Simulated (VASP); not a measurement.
BaTiO3, 5 atoms in the cell. Symmetry: Amm2, No. 38, orthorhombic system. The conventional cell has a = 4.062 Å, b = 5.785 Å, c = 5.803 Å, α = 90.00°, β = 90.00°, γ = 90.00°. Within 3.8 Å of Ba (site symmetry mm2) lie 12 O at 2.86 to 2.95 Å and 8 Ti at 3.50 to 3.58 Å. Within 2.6 Å of Ti (site symmetry mm2) lie 6 O at 1.99 to 2.11 Å. O (site symmetry mm2) has 2 Ti at 2.03 Å within 2.7 Å. O (site symmetry m) has 2 Ti at 1.99 to 2.11 Å within 2.6 Å. 

```yaml
Program: VASP 6.6.1
Task: electric field gradients
Functional: PBE
Potentials_or_basis: VASP PAW PBE potentials, release 64 (Ba_sv, Ti_sv, O_h)
Cutoff: 1000 eV
k_mesh: 8 × 8 × 8
Occupations: fermi-dirac, width 0.05 eV
Spin: no spin polarisation
Dipole_correction: no
Further_INCAR_settings: ALGO = Normal; EDIFF = 1e-08; NBANDS = 28
```

Potentials or basis: VASP PAW PBE potentials, release 64 (Ba_sv, Ti_sv, O_h).

The run is started by

```sh
$ cat potpaw_PBE.64/Ba_sv/POTCAR potpaw_PBE.64/Ti_sv/POTCAR potpaw_PBE.64/O_h/POTCAR > POTCAR
$ mpirun -np 1 vasp_std > vasp.out
```

Hardware: 1 thread of Intel(R) Xeon(R) Platinum 8259CL CPU @ 2.50GHz (Skylake/Cascade Lake) (shared host).

**Question.** How long does it take, and how much memory?

**Answer.** Wall time 8.2 min on 1 thread of Intel(R) Xeon(R) Platinum 8259CL CPU @ 2.50GHz (Skylake/Cascade Lake), on a shared host, peak memory 0.65 GiB. Counts: scf iterations 19, k points 105.
